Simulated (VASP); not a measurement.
# KCl (P6_3/mmc) in VASP: further runs

The runs below take KCl through single point, with PBE.

All numbers are computed with VASP 6.6.1; they aren't measurements. Logs are shortened: lines on timing, memory, paths and dates and some standing lists are left out, and cuts for length are marked.

**1. The cell of the first run**

Symmetry: P6_3/mmc, No. 194, hexagonal system. Conventional cell: a = 4.340 Å, b = 4.340 Å, c = 7.636 Å, α = 90.00°, β = 90.00°, γ = 120.00°. K (site symmetry -3m) has 6 Cl at 3.15 Å and 2 K at 3.82 Å within 4.1 Å. Within 4.1 Å of Cl (site symmetry -6m2) lie 6 K at 3.15 Å.

**2. Single point, PBE**

Contents of INCAR:

```
ALGO = Normal
EDIFF = 1E-6
ENCUT = 500
GGA = PE
GGA_COMPAT = F
ISIF = 2
ISMEAR = -1
LASPH = T
LCHARG = T
LELF = T
LREAL = F
LVHAR = T
LWAVE = F
NBANDS = 24
NELM = 120
PREC = Accurate
SIGMA = 0.05
```

Contents of KPOINTS:

```
k-points
0
Gamma
  6 6 2
```

Contents of POSCAR:

```
KCl
1.0
    4.3400788661      0.0000000000      0.0000000000
   -2.1700394331      3.7586185525      0.0000000000
    0.0000000000      0.0000000000      7.6359739997
K Cl
2 2
Direct
    0.0000000000      0.0000000000      0.0000000000
    0.0000000000      0.0000000000      0.5000000000
    0.3333333333      0.6666666667      0.2500000000
    0.6666666667      0.3333333333      0.7500000000
```

Potentials or basis: VASP PAW PBE potentials, release 64 (K_sv, Cl).

Command:

```
$ cat potpaw_PBE.64/K_sv/POTCAR potpaw_PBE.64/Cl/POTCAR > POTCAR
$ mpirun -np 1 vasp_std > vasp.out
```

OUTCAR:

```text
EDIFF = 1E-6
   ENCUT = 500
   GGA = PE
   ISIF = 2
   ISMEAR = -1
   LASPH = T
   LREAL = F
   NELM = 120
   PREC = Accurate

 ion  position               nearest neighbor table
   1  0.000  0.000  0.000-   3 3.15   4 3.15   4 3.15   3 3.15   4 3.15   3 3.15
   2  0.000  0.000  0.500-   3 3.15   4 3.15   4 3.15   3 3.15   4 3.15   3 3.15
   3  0.333  0.667  0.250-   1 3.15   2 3.15   1 3.15   2 3.15   1 3.15   2 3.15
   4  0.667  0.333  0.750-   1 3.15   2 3.15   1 3.15   2 3.15   1 3.15   2 3.15

  LATTYP: Found a hexagonal cell.
 ALAT       =     4.3400788661
 C/A-ratio  =     1.7594090419

  Lattice vectors:

 A1 = (   4.3400788661,   0.0000000000,   0.0000000000)
 A2 = (  -2.1700394331,   3.7586185525,   0.0000000000)
 A3 = (   0.0000000000,   0.0000000000,   7.6359739997)

Analysis of symmetry for initial positions (statically):
=====================================================================
 Subroutine PRICEL returns:
 Original cell was already a primitive cell.

 Routine SETGRP: Setting up the symmetry group for a
 hexagonal supercell.

 Subroutine GETGRP returns: Found 24 space group operations
 (whereof 12 operations were pure point group operations)
 out of a pool of 24 trial point group operations.

The static configuration has the point symmetry D_3d.
 The point group associated with its full space group is D_6h.

Analysis of symmetry for dynamics (positions and initial velocities):
=====================================================================
 Subroutine PRICEL returns:
 Original cell was already a primitive cell.

 Routine SETGRP: Setting up the symmetry group for a
 hexagonal supercell.

 Subroutine GETGRP returns: Found 24 space group operations
 (whereof 12 operations were pure point group operations)
 out of a pool of 24 trial point group operations.

The dynamic configuration has the point symmetry D_3d.
 The point group associated with its full space group is D_6h.

 Subroutine INISYM returns: Found 24 space group operations
 (whereof 12 operations are pure point group operations),
 and found     1 'primitive' translations

----------------------------------------------------------------------------------------

                                     Primitive cell

  volume of cell :     124.5634

  direct lattice vectors                    reciprocal lattice vectors
     4.340078866  0.000000000  0.000000000     0.230410560  0.133027599  0.000000000
    -2.170039433  3.758618553  0.000000000     0.000000000  0.266055197  0.000000000
     0.000000000  0.000000000  7.635974000     0.000000000  0.000000000  0.130959063

  length of vectors
     4.340078866  4.340078866  7.635974000     0.266055197  0.266055197  0.130959063

  position of ions in fractional coordinates (direct lattice)
     0.000000000  0.000000000  0.000000000
     0.000000000  0.000000000  0.500000000
     0.333333333  0.666666667  0.250000000
     0.666666667  0.333333333  0.750000000

  ion indices of the primitive-cell ions
   primitive index   ion index
                 1           1
                 2           2
                 3           3
                 4           4

----------------------------------------------------------------------------------------

 KPOINTS: k-points

Automatic generation of k-mesh.
 Grid dimensions read from file:
 generate k-points for:    6    6    2

 Generating k-lattice:

  Cartesian coordinates                     Fractional coordinates (reciprocal lattice)
     0.038401760  0.022171266  0.000000000     0.166666667 -0.000000000  0.000000000
     0.000000000  0.044342533  0.000000000     0.000000000  0.166666667  0.000000000
     0.000000000  0.000000000  0.065479531     0.000000000  0.000000000  0.500000000

  Length of vectors
     0.044342533  0.044342533  0.065479531

  Shift w.r.t. Gamma in fractional coordinates (k-lattice)
     0.000000000  0.000000000  0.000000000

 Subroutine IBZKPT returns following result:
 ===========================================

 Found     14 irreducible k-points:

 Following reciprocal coordinates:
            Coordinates               Weight
  0.000000  0.000000  0.000000      1.000000
  0.166667  0.000000  0.000000      6.000000
  0.333333  0.000000  0.000000      6.000000
  0.500000  0.000000  0.000000      3.000000
  0.166667  0.166667  0.000000      6.000000
  0.333333  0.166667  0.000000     12.000000
  0.333333  0.333333  0.000000      2.000000
  0.000000  0.000000  0.500000      1.000000
  0.166667  0.000000  0.500000      6.000000
  0.333333  0.000000  0.500000      6.000000
  0.500000  0.000000  0.500000      3.000000
  0.166667  0.166667  0.500000      6.000000
  0.333333  0.166667  0.500000     12.000000
  0.333333  0.333333  0.500000      2.000000
   k-points           NKPTS =     14   k-points in BZ     NKDIM =     14   number of bands    NBANDS=     24
   number of dos      NEDOS =    301   number of ions     NIONS =      4
   total plane-waves  NPLWV =  57344
   dimension x,y,z NGX =    32 NGY =   32 NGZ =   56
   dimension x,y,z NGXF=    64 NGYF=   64 NGZF=  112
   ions per type =               2   2
   NGX,Y,Z   is equivalent  to a cutoff of  12.26, 12.26, 12.19 a.u.
   NGXF,Y,Z  is equivalent  to a cutoff of  24.52, 24.52, 24.38 a.u.
 SYSTEM =  unknown system
   PREC   = accura    normal or accurate (medium, high low for compatibility)
   ISTART =      0    job   : 0-new  1-cont  2-samecut
   ICHARG =      2    charge: 1-file 2-atom 10-const
   ISPIN  =      1    spin polarized calculation?
   LNONCOLLINEAR =      F non collinear calculations
   LSORBIT =      F    spin-orbit coupling
   LASPH  =      T    aspherical Exc in radial PAW
   ENCUT  =  500.0 eV  36.75 Ry    6.06 a.u.   7.91  7.91 13.92*2*pi/ulx,y,z
   NELM   =    120;   NELMIN=  2; NELMDL= -5     # of ELM steps
   EDIFF  = 0.1E-05   stopping-criterion for ELM
   LREAL  =      F    real-space projection
   EDIFFG = 0.1E-04   stopping-criterion for IOM
   NSW    =      0    number of steps for IOM
   IBRION =     -1    ionic relax: 0-MD 1-quasi-New 2-CG
   NFREE  =      0    steps in history (QN), initial steepest desc. (CG)
   ISIF   =      2    stress and relaxation
   ISYM   =      2    0-nonsym 1-usesym 2-fastsym
   POTIM  = 0.5000    time-step for ionic-motion
   TEBEG  =    0.0;   TEEND  =   0.0 temperature during run
   PSTRESS=    0.0 pullay stress
   NELECT =      32.0000    total number of electrons
   NUPDOWN=      -1.0000    fix difference up-down
   EMIN   =  10.00;   EMAX   =-10.00  energy-range for DOS
   EFERMI =   0.00;   METHOD = LEGACY
   ISMEAR =    -1;   SIGMA  =   0.05  broadening in eV -4-tet -1-fermi 0-gaus
   EFERMI_NEDOS =   21; number of points for ismear=-14 and -15
   IALGO  =     38    algorithm
   IMIX   =      4    mixing-type and parameters
     AMIX     =   0.40;   BMIX     =  1.00
     AMIX_MAG =   1.60;   BMIX_MAG =  1.00
  volume/ion in A,a.u.               =      31.14       210.15
  Fermi-wavevector in a.u.,A,eV,Ry     =   1.040706  1.966649 14.736048  1.083069
  Thomas-Fermi vector in A             =   2.175294
   LORBIT       =      0    0 simple, 1 ext, 2 COOP (PROOUT), +10 PAW based schemes
   GGA     = PE    functional components
   LHFCALC =     F    Hartree Fock is set to
   AEXX    =    0.0000 exact exchange contribution
   IVDW    =     0    specifies the selected vdW correction
   LEPSILON=     F    determine dielectric tensor
   LRPA    =     F    only Hartree local field effects (RPA)
 non-spin polarized calculation
  energy-cutoff  :      500.00
  volume of cell :      124.56
 maximum number of plane-waves:      3198
 NGX is ok and might be reduce to    32

 number of electron      32.0000002 magnetization

 Free energy of the ion-electron system (eV)
  ---------------------------------------------------
  ext. energy  EPLUGINS =         0.00000000
  ---------------------------------------------------
  free energy    TOTEN  =       -13.49257640 eV

  energy without entropy =      -13.49257640  energy(sigma->0) =      -13.49257640

 E-fermi :  -0.6621     XC(G=0):  -7.5383

 val. band max:       -1.7698131401   @ k =   0.0000   0.0000   0.0000
 cond. band min:       3.3544300122   @ k =   0.0000   0.0000   0.0000
 fundamental gap:      5.1242431523
 Fermi energy:        -0.6620834039

 k-point     1 :       0.0000    0.0000    0.0000
  band No.  band energies     occupation
      1     -29.1384      2.00000
      2     -29.1172      2.00000
      3     -14.1982      2.00000
      4     -13.9437      2.00000
      5     -12.5997      2.00000
      6     -12.5997      2.00000
[... 16 lines left out ...]
     23       7.0487      0.00000
     24       7.0487      0.00000

 k-point     2 :       0.1667    0.0000    0.0000
  band No.  band energies     occupation
      1     -29.1359      2.00000
      2     -29.1152      2.00000
      3     -14.1334      2.00000
      4     -13.9855      2.00000
      5     -12.6090      2.00000
      6     -12.5986      2.00000
[... 16 lines left out ...]
     23       7.3519      0.00000
     24       7.4008      0.00000

 k-point     3 :       0.3333    0.0000    0.0000
  band No.  band energies     occupation
      1     -29.1311      2.00000
      2     -29.1111      2.00000
      3     -14.0965      2.00000
      4     -13.9401      2.00000
      5     -12.6705      2.00000
      6     -12.6671      2.00000
[... 16 lines left out ...]
     23       8.1595      0.00000
     24       8.1988      0.00000
[... 244 lines left out ...]
 k-point    13 :       0.3333    0.1667    0.5000
  band No.  band energies     occupation
      1     -29.1188      2.00000
      2     -29.1188      2.00000
      3     -13.9976      2.00000
      4     -13.9976      2.00000
      5     -12.6671      2.00000
      6     -12.6671      2.00000
[... 16 lines left out ...]
     23       8.4783      0.00000
     24       8.4783      0.00000

 k-point    14 :       0.3333    0.3333    0.5000
  band No.  band energies     occupation
      1     -29.1177      2.00000
      2     -29.1177      2.00000
      3     -13.9856      2.00000
      4     -13.9856      2.00000
      5     -12.6845      2.00000
      6     -12.6845      2.00000
[... 16 lines left out ...]
     23       8.1446      0.00000
     24       8.1507      0.00000

------------------------ aborting loop because EDIFF is reached ----------------------------------------

  FORCE on cell =-STRESS in cart. coord.  units (eV):
  Direction    XX          YY          ZZ          XY          YZ          ZX
  --------------------------------------------------------------------------------------
  -------------------------------------------------------------------------------------
  Total        0.6154222      0.6154222      0.6533211     -0.0000000      0.0000000      0.0000000
  in kB        7.9157752      7.9157752      8.4032438     -0.0000000      0.0000000      0.0000000
  external PRESSURE =       8.0782647 kB  Pullay stress =       0.0000000 kB

 VOLUME and BASIS-vectors are now :
 -----------------------------------------------------------------------------
  energy-cutoff  :      500.00
  volume of cell :      124.56
      direct lattice vectors                 reciprocal lattice vectors
     4.340078866  0.000000000  0.000000000     0.230410560  0.133027599  0.000000000
    -2.170039433  3.758618553  0.000000000     0.000000000  0.266055197  0.000000000
     0.000000000  0.000000000  7.635974000     0.000000000  0.000000000  0.130959063

 POSITION                                       TOTAL-FORCE (eV/Angst)
 -----------------------------------------------------------------------------------
      0.00000      0.00000      0.00000        -0.000000      0.000000      0.000000
      0.00000      0.00000      3.81799        -0.000000      0.000000      0.000000
     -0.00000      2.50575      1.90899         0.000000     -0.000000      0.000000
      2.17004      1.25287      5.72698        -0.000000      0.000000      0.000000
 -----------------------------------------------------------------------------------
    total drift:                                0.000000     -0.000000      0.000000

  FREE ENERGIE OF THE ION-ELECTRON SYSTEM (eV)
  ---------------------------------------------------
  free  energy   TOTEN  =       -13.4925763952 eV

  energy  without entropy=      -13.4925763952  energy(sigma->0) =      -13.49257640
```

Wall time 63 s (1 thread of Intel Xeon 8259CL, shared host); peak memory 0.23 GiB.

Results:

- Free energy: -13.4926 eV
- Pressure: 0.8 GPa
- Band gap on the k mesh: 5.12 eV

**3. Single point, PBE**

Contents of INCAR:

```
  PREC = Accurate
  ENCUT = 500
  EDIFF = 1E-6
  ISMEAR = 0
  SIGMA = 0.01
  LREAL = False
  LASPH = True
  NELM = 120
  ALGO = Normal
  ISIF = 2
  LWAVE = False
  LCHARG = True
  GGA = PE
  LELF = True
  LVHAR = True
  NBANDS = 24
  GGA_COMPAT = False
```

Contents of KPOINTS:

```
Automatic mesh
0
Gamma
  6 6 2
  0 0 0.5
```

POSCAR is that of step 2.

Potentials or basis: VASP PAW PBE potentials, release 64 (K_sv, Cl).

Command:

```
$ cat potpaw_PBE.64/K_sv/POTCAR potpaw_PBE.64/Cl/POTCAR > POTCAR
$ mpirun -np 1 vasp_std > vasp.out
```

Run time: 42 s. Hardware: 1 thread of Intel Xeon 8259CL, shared host; peak memory 0.23 GiB.

It converged, with:

| Property | Result |
| --- | --- |
| Free energy | -13.4927 eV |
| Pressure | 0.8 GPa |
| Band gap on the k mesh | 5.52 eV |

Levels at points of the mesh, in eV from the valence-band top:
| k point | band 13 | band 14 | band 15 | band 16 | band 17 | band 18 | band 19 | band 20 |
| --- | --- | --- | --- | --- | --- | --- | --- | --- |
| (0.00, 0.00, 0.25) | -0.19 | -0.19 | 0.00 | 0.00 | 5.52 | 7.25 | 7.57 | 8.44 |

Caveat: a shifted mesh leaves out Γ, where band edges can lie. A k mesh can miss the band edges.
